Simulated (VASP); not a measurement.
# PbSeS in VASP: further runs

The runs below take PbSeS through relaxation of cell and atoms, single point, with r2SCAN, HSE06, r2SCANh.

Everything below comes from runs of VASP 6.6.1. Logs are shortened: lines on timing, memory, paths and dates and some standing lists are left out, and cuts for length are marked.

**1. The cell of the first run**

The cell holds a slab with vacuum, 3 atoms: a = 3.932 Å, b = 3.932 Å, c = 30.132 Å, α = 90.00°, β = 90.00°, γ = 120.00°.

**2. Relaxation of cell and atoms, r2SCAN**

POSCAR

```
PbSeS
1.0
    3.9320808108      0.0000000000      0.0000000000
   -1.9660404054      3.4052818718      0.0000000000
    0.0000000000      0.0000000000     30.1315814032
Pb S Se
1 1 1
Direct
    0.0000000000      0.0000000000      0.3004956753
    0.3333333333      0.6666666667      0.3511230918
    0.6666666667      0.3333333333      0.2444510289
```

INCAR.step1

```
SYSTEM = PbSeS
  PREC = Accurate
  ENCUT = 550
  ISMEAR = -1
  SIGMA = 0.02
  LREAL = .FALSE.
  LASPH = .TRUE.
  NELM = 120
  LDIPOL = .TRUE.
  IDIPOL = 3
  DIPOL = 0.5 0.5 0.299
  GGA = PE
  ALGO = Normal
  EDIFF = 1E-5
  LWAVE = .TRUE.
  LCHARG = .FALSE.
  GGA_COMPAT = .FALSE.
  IBRION = 2
  ISIF = 3
  EDIFFG = -0.005
  NELMIN = 4
  NSW = 100
  NELMDL = -8
  LATTICE_CONSTRAINTS = .TRUE. .TRUE. .FALSE.
```

INCAR.step2

```
SYSTEM = PbSeS
  PREC = Accurate
  ENCUT = 550
  EDIFF = 1E-7
  ISMEAR = -1
  SIGMA = 0.02
  LREAL = .FALSE.
  LASPH = .TRUE.
  NELM = 120
  ALGO = Normal
  ISIF = 3
  LWAVE = .FALSE.
  LCHARG = .FALSE.
  LDIPOL = .TRUE.
  IDIPOL = 3
  DIPOL = 0.5 0.5 0.299
  METAGGA = R2SCAN
  LMIXTAU = .TRUE.
  IBRION = 2
  NSW = 80
  EDIFFG = -0.005
  ISTART = 1
  GGA_COMPAT = .FALSE.
  NELMIN = 4
  LATTICE_CONSTRAINTS = .TRUE. .TRUE. .FALSE.
```

KPOINTS

```
regular mesh
0
G
  12 12 1
  0 0 0
```

Potentials or basis: VASP PAW PBE potentials, release 64 (Pb_d, S, Se).

On the command line:

```bash
$ cat potpaw_PBE.64/Pb_d/POTCAR potpaw_PBE.64/S/POTCAR potpaw_PBE.64/Se/POTCAR > POTCAR
$ cp INCAR.step1 INCAR
$ mpirun -np 1 vasp_std > vasp.out
$ cp INCAR.step2 INCAR
$ mpirun -np 1 vasp_std > vasp.out
```

OUTCAR:

```text
SYSTEM = PbSeS
   PREC = Accurate
   ENCUT = 550
   EDIFF = 1E-7
   ISMEAR = -1
   LREAL = .FALSE.
   LASPH = .TRUE.
   NELM = 120
   ISIF = 3
   METAGGA = R2SCAN
   IBRION = 2
   NSW = 80
   EDIFFG = -0.005
   ISTART = 1
   NELMIN = 4

 ion  position               nearest neighbor table
   1  0.000  0.000  0.300-   2 2.74   2 2.74   2 2.74   3 2.83   3 2.83   3 2.83
   2  0.333  0.667  0.351-   1 2.74   1 2.74   1 2.74
   3  0.667  0.333  0.244-   1 2.83   1 2.83   1 2.83

  LATTYP: Found a hexagonal cell.
 ALAT       =     3.9320808108
 C/A-ratio  =     7.6630117368

  Lattice vectors:

 A1 = (   3.9320808108,   0.0000000000,   0.0000000000)
 A2 = (  -1.9660404054,   3.4052818718,   0.0000000000)
 A3 = (   0.0000000000,   0.0000000000,  30.1315814032)

Analysis of symmetry for initial positions (statically):
=====================================================================
 Subroutine PRICEL returns:
 Original cell was already a primitive cell.

 Routine SETGRP: Setting up the symmetry group for a
 hexagonal supercell.

 Subroutine GETGRP returns: Found  6 space group operations
 (whereof  6 operations were pure point group operations)
 out of a pool of 24 trial point group operations.

The static configuration has the point symmetry C_3v.

Analysis of symmetry for dynamics (positions and initial velocities):
=====================================================================
 Subroutine PRICEL returns:
 Original cell was already a primitive cell.

 Routine SETGRP: Setting up the symmetry group for a
 hexagonal supercell.

 Subroutine GETGRP returns: Found  6 space group operations
 (whereof  6 operations were pure point group operations)
 out of a pool of 24 trial point group operations.

The dynamic configuration has the point symmetry C_3v.

 Subroutine INISYM returns: Found  6 space group operations
 (whereof  6 operations are pure point group operations),
 and found     1 'primitive' translations

----------------------------------------------------------------------------------------

                                     Primitive cell

  volume of cell :     403.4572

  direct lattice vectors                    reciprocal lattice vectors
     3.932080811  0.000000000  0.000000000     0.254318273  0.146830723  0.000000000
    -1.966040405  3.405281872  0.000000000     0.000000000  0.293661446  0.000000000
     0.000000000  0.000000000 30.131581403     0.000000000  0.000000000  0.033187770

  length of vectors
     3.932080811  3.932080811 30.131581403     0.293661446  0.293661446  0.033187770

  position of ions in fractional coordinates (direct lattice)
     0.000000000  0.000000000  0.300495675
     0.333333333  0.666666667  0.351123092
     0.666666667  0.333333333  0.244451029

  ion indices of the primitive-cell ions
   primitive index   ion index
                 1           1
                 2           2
                 3           3

----------------------------------------------------------------------------------------

 KPOINTS: regular mesh

Automatic generation of k-mesh.
 Grid dimensions read from file:
 generate k-points for:   12   12    1

 Generating k-lattice:

  Cartesian coordinates                     Fractional coordinates (reciprocal lattice)
     0.021193189  0.012235894  0.000000000     0.083333333 -0.000000000  0.000000000
     0.000000000  0.024471787  0.000000000     0.000000000  0.083333333  0.000000000
     0.000000000  0.000000000  0.033187770     0.000000000  0.000000000  1.000000000

  Length of vectors
     0.024471787  0.024471787  0.033187770

  Shift w.r.t. Gamma in fractional coordinates (k-lattice)
     0.000000000  0.000000000  0.000000000

 Subroutine IBZKPT returns following result:
 ===========================================

 Found     19 irreducible k-points:

 Following reciprocal coordinates:
            Coordinates               Weight
  0.000000  0.000000  0.000000      1.000000
  0.083333  0.000000  0.000000      6.000000
  0.166667  0.000000  0.000000      6.000000
[... 38 lines left out ...]
   AEXX    =    0.0000 exact exchange contribution
   IVDW    =     0    specifies the selected vdW correction
   LEPSILON=     F    determine dielectric tensor
   LRPA    =     F    only Hartree local field effects (RPA)
 conjugate gradient relaxation of ions
 non-spin polarized calculation
  energy-cutoff  :      550.00
  volume of cell :      403.46
 maximum number of plane-waves:     11885
   NGX = 15   NGY = 15   NGZ =115

--------------------------------------- Ionic step        1  -------------------------------------------

 number of electron      26.0000003 magnetization

 Free energy of the ion-electron system (eV)
  ---------------------------------------------------
  ext. energy  EPLUGINS =         0.00000000
  ---------------------------------------------------
  free energy    TOTEN  =       -78.74325080 eV

  energy without entropy =      -78.74324953  energy(sigma->0) =      -78.74325016

------------------------ aborting loop because EDIFF is reached ----------------------------------------

  FORCE on cell =-STRESS in cart. coord.  units (eV):
  Direction    XX          YY          ZZ          XY          YZ          ZX
  --------------------------------------------------------------------------------------
  -------------------------------------------------------------------------------------
  Total       -0.8584797     -0.8584797     -0.8037890      0.0000000      0.0000000      0.0000000
  in kB       -3.4091272     -3.4091272     -3.1919437      0.0000000      0.0000000      0.0000000
  external PRESSURE =      -3.3367327 kB  Pullay stress =       0.0000000 kB
[... 244 lines left out ...]
  energy  without entropy=      -78.7561909951  energy(sigma->0) =      -78.75619120

--------------------------------------- Ionic step        8  -------------------------------------------

 number of electron      25.9999998 magnetization

 dipolmoment           0.000000      0.000000      0.024077 electrons x Angstroem

 Free energy of the ion-electron system (eV)
  ---------------------------------------------------
  ext. energy  EPLUGINS =         0.00000000
  ---------------------------------------------------
  free energy    TOTEN  =       -78.75619719 eV

  energy without entropy =      -78.75619679  energy(sigma->0) =      -78.75619699

 E-fermi :  -4.2967     XC(G=0):  -2.1959

 val. band max:       -4.5228261492   @ k =   0.0000   0.0000   0.0000
 cond. band min:      -4.0797148731   @ k =   0.5000   0.0000   0.0000
 fundamental gap:      0.4431112762
 Fermi energy:        -4.2967411823

 k-point     1 :       0.0000    0.0000    0.0000
  band No.  band energies     occupation
      1     -21.5096      2.00000
      2     -21.5096      2.00000
      3     -21.4353      2.00000
      4     -21.3930      2.00000
      5     -21.3930      2.00000
      6     -18.4128      2.00000
[... 9 lines left out ...]
     16       0.7580      0.00000
     17       0.7580      0.00000
[... 345 lines left out ...]
      3     -21.3941      2.00000
      4     -21.3920      2.00000
      5     -21.3554      2.00000
      6     -16.3059      2.00000
[... 9 lines left out ...]
     16       1.3388      0.00000
     17       2.5464      0.00000

------------------------ aborting loop because EDIFF is reached ----------------------------------------

 vacuum level on the upper side and lower side of the slab       (xc-potential included)         0.150        -0.176

  FORCE on cell =-STRESS in cart. coord.  units (eV):
  Direction    XX          YY          ZZ          XY          YZ          ZX
  --------------------------------------------------------------------------------------
  -------------------------------------------------------------------------------------
  Total       -0.0035945     -0.0035945     -0.0237923      0.0000000     -0.0000000      0.0000000
  in kB       -0.0145508     -0.0145508     -0.0963128      0.0000000     -0.0000000      0.0000000
  external PRESSURE =      -0.0418048 kB  Pullay stress =       0.0000000 kB

 VOLUME and BASIS-vectors are now :
 -----------------------------------------------------------------------------
  energy-cutoff  :      550.00
  volume of cell :      395.79
      direct lattice vectors                 reciprocal lattice vectors
     3.894532513  0.000000000  0.000000000     0.256770228  0.148246360  0.000000000
    -1.947266256  3.372764092  0.000000000    -0.000000000  0.296492720  0.000000000
     0.000000000  0.000000000 30.131581403     0.000000000  0.000000000  0.033187770
[... 9 lines left out ...]
  FREE ENERGIE OF THE ION-ELECTRON SYSTEM (eV)
  ---------------------------------------------------
  free  energy   TOTEN  =       -78.7561971897 eV

  energy  without entropy=      -78.7561967875  energy(sigma->0) =      -78.75619699

 reached required accuracy - stopping structural energy minimisation

 vacuum level on the upper side and lower side of the slab         2.150         1.819
```

Run time: 1.6 h. Hardware: 1 thread of Intel Xeon 6975P-C (Granite Rapids), shared host; peak memory 0.78 GiB.

Results:

```
Free energy                           : -78.7562 eV
Relaxed cell                          : a = 3.895 Å, b = 3.895 Å, c = 30.132 Å, α = 90.00°, β = 90.00°, γ = 120.00°
Space group after relaxing (to 0.1 Å) : P3m1 (No. 156)
Energy gained by relaxing             : 4.3 meV/atom
Ionic steps                           : 8
Band gap on the k mesh                : 0.44 eV (least direct gap 0.77 eV)
```

Forces in eV/Å, atoms in the order of the input:
```
Pb   0.000  0.000  0.001
S    0.000  0.000 -0.003
Se   0.000  0.000  0.002
```

Step by step:
```csv
step,energy change (eV),largest force (eV/Å),pressure (GPa),volume (Å³)
1,0.0000,0.2635,-0.33,403.46
2,-0.0118,0.0049,0.06,392.39
3,-0.0125,0.0535,-0.01,394.34
4,-0.0125,0.0493,-0.01,394.16
5,-0.0127,0.0311,0.00,394.58
6,-0.0129,0.0202,0.00,395.50
7,-0.0129,0.0079,-0.01,395.93
8,-0.0129,0.0028,0.00,395.79
```

Final structure:
```
CELL_PARAMETERS angstrom
3.89453 0.00000 0.00000
-1.94727 3.37276 0.00000
0.00000 0.00000 30.13158
ATOMIC_POSITIONS crystal
Pb 0.00000 0.00000 0.30043
S 0.33333 0.66667 0.35057
Se 0.66667 0.33333 0.24508
```

Levels at points of the mesh, in eV from the valence-band top:
| k point | band 11 | band 12 | band 13 | band 14 | band 15 | band 16 |
| --- | --- | --- | --- | --- | --- | --- |
| (0.00, 0.00, 0.00) | -0.88 | 0.00 | 0.00 | 1.00 | 3.70 | 5.28 |
| (0.50, 0.00, 0.00) | -2.19 | -0.64 | -0.33 | 0.44 | 4.60 | 6.13 |

Caveat: the relaxation moved the vacuum too, so the length across it says nothing of the material; the PAW data sets were made with another functional, which shifts forces and pressure a little; spin-orbit coupling is left out, which moves the levels of the heavy elements.

(Continued in part 2 of 2.)
